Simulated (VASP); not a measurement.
# NaCl (e600) (Fm-3m) in VASP: elastic constants with PBE

Aim: the elastic constants of NaCl (e600) with PBE.

Everything below comes from runs of VASP 6.6.1. Logs are shortened: lines on timing, memory, paths and dates and some standing lists are left out, and cuts for length are marked.

### Step 1. The cell of the first run

The structure is cubic, space group Fm-3m (No. 225). The conventional cell has a = 5.357 Å, b = 5.357 Å, c = 5.357 Å, α = 90.00°, β = 90.00°, γ = 90.00°. Na (site symmetry m-3m) has 6 Cl at 2.68 Å within 3.5 Å. Cl (site symmetry m-3m) has 6 Na at 2.68 Å within 3.5 Å.

### Step 2. Elastic constants, PBE

INCAR

```
SYSTEM = NaCl
PREC = Accurate ; ENCUT = 600
EDIFF = 1E-8 ; ISMEAR = 0
SIGMA = 0.01 ; LREAL = .FALSE.
LASPH = .TRUE. ; NELM = 60
ALGO = Normal ; ISIF = 3
LWAVE = .FALSE. ; LCHARG = .TRUE.
GGA = PE ; NBANDS = 14
IBRION = 6 ; NFREE = 2
POTIM = 0.015 ; NSW = 1
```

KPOINTS

```
Automatic mesh
0
G
  8 8 8
  0 0 0
```

POSCAR

```
NaCl
1.0
    0.0000000000      2.6785997408      2.6785997408
    2.6785997408      0.0000000000      2.6785997408
    2.6785997408      2.6785997408      0.0000000000
Na Cl
1 1
Direct
    0.0000000000      0.0000000000      0.0000000000
    0.5000000000      0.5000000000      0.5000000000
```

Potentials or basis: VASP PAW PBE potentials, release 64 (Na_pv, Cl).

The run is started by

```console
cat potpaw_PBE.64/Na_pv/POTCAR potpaw_PBE.64/Cl/POTCAR > POTCAR
mpirun -np 1 vasp_std > vasp.out
```

OUTCAR:

```text
SYSTEM = NaCl
   PREC = Accurate
   ENCUT = 600
   EDIFF = 1E-8
   ISMEAR = 0
   LREAL = .FALSE.
   LASPH = .TRUE.
   NELM = 60
   ISIF = 3
   GGA = PE
   IBRION = 6
   NFREE = 2
   POTIM = 0.015
   NSW = 1

 ion  position               nearest neighbor table
   1  0.000  0.000  0.000-   2 2.68   2 2.68   2 2.68   2 2.68   2 2.68   2 2.68
   2  0.500  0.500  0.500-   1 2.68   1 2.68   1 2.68   1 2.68   1 2.68   1 2.68

  LATTYP: Found a face centered cubic cell.
 ALAT       =     5.3571994816

  Lattice vectors:

 A1 = (   0.0000000000,   2.6785997408,   2.6785997408)
 A2 = (   2.6785997408,   0.0000000000,   2.6785997408)
 A3 = (   2.6785997408,   2.6785997408,   0.0000000000)

Analysis of symmetry for initial positions (statically):
=====================================================================
 Subroutine PRICEL returns:
 Original cell was already a primitive cell.

 Routine SETGRP: Setting up the symmetry group for a
 face centered cubic supercell.

 Subroutine GETGRP returns: Found 48 space group operations
 (whereof 48 operations were pure point group operations)
 out of a pool of 48 trial point group operations.

The static configuration has the point symmetry O_h .

Analysis of symmetry for dynamics (positions and initial velocities):
=====================================================================
 Subroutine PRICEL returns:
 Original cell was already a primitive cell.

 Routine SETGRP: Setting up the symmetry group for a
 face centered cubic supercell.

 Subroutine GETGRP returns: Found 48 space group operations
 (whereof 48 operations were pure point group operations)
 out of a pool of 48 trial point group operations.

The dynamic configuration has the point symmetry O_h .

 Subroutine INISYM returns: Found 48 space group operations
 (whereof 48 operations are pure point group operations),
 and found     1 'primitive' translations

----------------------------------------------------------------------------------------

                                     Primitive cell

  volume of cell :      38.4374

  direct lattice vectors                    reciprocal lattice vectors
     0.000000000  2.678599741  2.678599741    -0.186664694  0.186664694  0.186664694
     2.678599741  0.000000000  2.678599741     0.186664694 -0.186664694  0.186664694
     2.678599741  2.678599741  0.000000000     0.186664694  0.186664694 -0.186664694

  length of vectors
     3.788112082  3.788112082  3.788112082     0.323312733  0.323312733  0.323312733

  position of ions in fractional coordinates (direct lattice)
     0.000000000  0.000000000  0.000000000
     0.500000000  0.500000000  0.500000000

  ion indices of the primitive-cell ions
   primitive index   ion index
                 1           1
                 2           2

----------------------------------------------------------------------------------------

 KPOINTS: Automatic mesh

Automatic generation of k-mesh.
 Grid dimensions read from file:
 generate k-points for:    8    8    8

 Generating k-lattice:

[... 108 lines left out ...]
  free energy    TOTEN  =        -6.64104701 eV

  energy without entropy =       -6.64104701  energy(sigma->0) =       -6.64104701

------------------------ aborting loop because EDIFF is reached ----------------------------------------

  FORCE on cell =-STRESS in cart. coord.  units (eV):
  Direction    XX          YY          ZZ          XY          YZ          ZX
  --------------------------------------------------------------------------------------
  -------------------------------------------------------------------------------------
  Total        1.6056201      1.6056201      1.6056201      0.0000000      0.0000000      0.0000000
  in kB       66.9267786     66.9267786     66.9267786      0.0000000      0.0000000      0.0000000
  external PRESSURE =      66.9267786 kB  Pullay stress =       0.0000000 kB
[... 89 lines left out ...]
  FREE ENERGIE OF THE ION-ELECTRON SYSTEM (eV)
  ---------------------------------------------------
  free  energy   TOTEN  =        -6.6137511500 eV

  energy  without entropy=       -6.6137511500  energy(sigma->0) =       -6.61375115

[... ionic steps 4 to 14 ...]

--------------------------------------- Ionic step       15  -------------------------------------------

 number of electron      13.9999996 magnetization

------------------------ aborting loop because EDIFF is reached ----------------------------------------
[... 67 lines left out ...]
--------------------------------------- Ionic step       17  -------------------------------------------

 number of electron      13.9999996 magnetization

 Free energy of the ion-electron system (eV)
  ---------------------------------------------------
  ext. energy  EPLUGINS =         0.00000000
  ---------------------------------------------------
  free energy    TOTEN  =        -6.64073782 eV

  energy without entropy =       -6.64073782  energy(sigma->0) =       -6.64073782

 E-fermi :   0.3387     XC(G=0):  -8.8468

 val. band max:        0.2640023478   @ k =   0.0000   0.0000   0.0000
 cond. band min:       6.0381863746   @ k =   0.0000   0.0000   0.0000
 fundamental gap:      5.7741840268
 Fermi energy:         0.3387270569

 k-point     1 :       0.0000    0.0000    0.0000
  band No.  band energies     occupation
      1     -20.3077      2.00000
      2     -20.3077      2.00000
      3     -20.3077      2.00000
      4     -12.7995      2.00000
      5       0.2640      2.00000
      6       0.2640      2.00000
      7       0.2640      2.00000
      8       6.0382      0.00000
      9      11.5022      0.00000
     10      11.5022      0.00000
     11      11.5022      0.00000
     12      13.8787      0.00000
     13      13.8793      0.00000
     14      15.7431      0.00000
[... 377 lines left out ...]
      1     -20.3556      2.00000
      2     -20.3232      2.00000
      3     -20.3158      2.00000
      4     -12.2262      2.00000
      5      -1.8370      2.00000
      6      -0.7317      2.00000
      7      -0.2839      2.00000
      8       8.9750      0.00000
      9      10.3565      0.00000
     10      11.2640      0.00000
     11      12.5536      0.00000
     12      15.4126      0.00000
     13      16.9451      0.00000
     14      17.8535      0.00000

 [... further k-points ...]
[... 5 lines left out ...]
  --------------------------------------------------------------------------------------
  -------------------------------------------------------------------------------------
  Total        1.6094636      1.6051943      1.6051943      0.0000000     -0.0000000      0.0000000
  in kB       67.0869861     66.9090295     66.9090295      0.0000000     -0.0000000      0.0000000
  external PRESSURE =      66.9683484 kB  Pullay stress =       0.0000000 kB
[... 17 lines left out ...]
  FREE ENERGIE OF THE ION-ELECTRON SYSTEM (eV)
  ---------------------------------------------------
  free  energy   TOTEN  =        -6.6407378222 eV

  energy  without entropy=       -6.6407378222  energy(sigma->0) =       -6.64073782

 INTERNAL STRAIN TENSORS FROM STRAINED CELLS
 ============================================

 INTERNAL STRAIN TENSOR FOR ION    1 for displacements in x,y,z  (eV/Angst):
          X           Y           Z          XY          YZ          ZX
  --------------------------------------------------------------------------------
  x     0.00000    -0.00000     0.00000     0.00000     0.00000     0.00000
  y     0.00000    -0.00000     0.00000     0.00000     0.00000     0.00000
  z    -0.00000     0.00000    -0.00000     0.00000    -0.00000     0.00000

 INTERNAL STRAIN TENSORS FROM DISPLACED ATOMS
 ============================================

 INTERNAL STRAIN TENSOR FOR ION    1 for displacements in x,y,z  (eV/Angst):
          X           Y           Z          XY          YZ          ZX
  --------------------------------------------------------------------------------
  x     0.00000     0.00000     0.00000     0.00000     0.00000     0.00000
  y     0.00000     0.00000     0.00000     0.00000     0.00000     0.00000
  z     0.00000     0.00000     0.00000     0.00000     0.00000     0.00000

 INTERNAL STRAIN TENSOR FOR ION    2 for displacements in x,y,z  (eV/Angst):
          X           Y           Z          XY          YZ          ZX
  --------------------------------------------------------------------------------
  x     0.00000     0.00000     0.00000     0.00000     0.00000     0.00000
  y     0.00000     0.00000     0.00000     0.00000     0.00000     0.00000
  z     0.00000     0.00000     0.00000     0.00000     0.00000     0.00000

 Eigenvectors and eigenvalues of the dynamical matrix
 ----------------------------------------------------

   1 f  =    6.938096 THz    43.593344 2PiTHz  231.429980 cm-1    28.693648 meV
             X         Y         Z           dx          dy          dz
      0.000000  0.000000  0.000000     0.000000    0.000000    0.779046
      2.678600  2.678600  2.678600     0.000000   -0.000000   -0.626966
[... 21 lines left out ...]
   6 f/i=    0.002044 THz     0.012845 2PiTHz    0.068192 cm-1     0.008455 meV
             X         Y         Z           dx          dy          dz
      0.000000  0.000000  0.000000    -0.017973    0.613291   -0.128990
      2.678600  2.678600  2.678600    -0.022332    0.762053   -0.160279

--------------------------------------------------------------------------------------------------------

 ELASTIC MODULI CONTR FROM IONIC RELAXATION (kBar)
 Direction    XX          YY          ZZ          XY          YZ          ZX
 --------------------------------------------------------------------------------
 XX           0.0000      0.0000      0.0000      0.0000      0.0000      0.0000
 YY           0.0000      0.0000      0.0000      0.0000      0.0000      0.0000
 ZZ           0.0000      0.0000      0.0000      0.0000      0.0000      0.0000
 XY           0.0000      0.0000      0.0000      0.0000      0.0000      0.0000
 YZ           0.0000      0.0000      0.0000      0.0000      0.0000      0.0000
 ZX           0.0000      0.0000      0.0000      0.0000      0.0000      0.0000
 --------------------------------------------------------------------------------

 TOTAL ELASTIC MODULI (kBar)
 Direction    XX          YY          ZZ          XY          YZ          ZX
 --------------------------------------------------------------------------------
 XX        1063.5531    148.3007    148.3007     -0.0000     -0.0000      0.0000
 YY         148.3007   1063.5531    148.3007      0.0000      0.0000      0.0000
 ZZ         148.3007    148.3007   1063.5531      0.0000     -0.0000     -0.0000
 XY          -0.0000      0.0000      0.0000    129.5683      0.0000     -0.0000
 YZ          -0.0000      0.0000     -0.0000      0.0000    129.5683     -0.0000
 ZX           0.0000      0.0000     -0.0000     -0.0000     -0.0000    129.5683
 --------------------------------------------------------------------------------
```

Wall time 11 min (1 thread of Intel Xeon Platinum 8259CL at 2.50GHz (Skylake/Cascade Lake), shared host); peak memory 0.29 GiB.

What came out:

| Quantity | Value |
| --- | --- |
| Elastic constants C11, C12, C44 | 113, 22, 13 GPa |
| Voigt bulk modulus | 52 GPa |
| Highest phonon frequency at Γ, LO-TO splitting left out | 231 cm⁻¹ |

Phonon frequencies in cm⁻¹ (negative: imaginary):
```tsv
q point	frequencies
(0.000, 0.000, 0.000)	0 0 0 231 231 231
```

Elastic tensor in Voigt notation (GPa, in the Cartesian axes of the cell as first typed):
```
113  22  22   0   0   0
 22 113  22   0   0   0
 22  22 113   0   0   0
  0   0   0  13   0   0
  0   0   0   0  13   0
  0   0   0   0   0  13
```

Clamped-ion elastic tensor (GPa):
```
113  22  22   0   0   0
 22 113  22   0   0   0
 22  22 113   0   0   0
  0   0   0  13   0   0
  0   0   0   0  13   0
  0   0   0   0   0  13
```

On the elastic constants: the cell is under a pressure of 6.7 GPa, the mean of the first three numbers on OUTCAR's first "in kB" line. VASP's IBRION = 6 tables leave the pressure out of the nine constants of the upper-left block (C11, C12, …, C33). This is a convention, and it matters only for a stressed cell: the moduli and the test of stability need the slopes of stress against strain, which include it. So 6.7 GPa was added to those nine, and the others, such as C44, are unchanged. That makes C11 113 GPa in place of 106, and the Voigt bulk modulus 52 GPa in place of 45. The table in the OUTCAR excerpt is as VASP printed it.

Caveat: the cell is under stress, which shifts elastic constants.
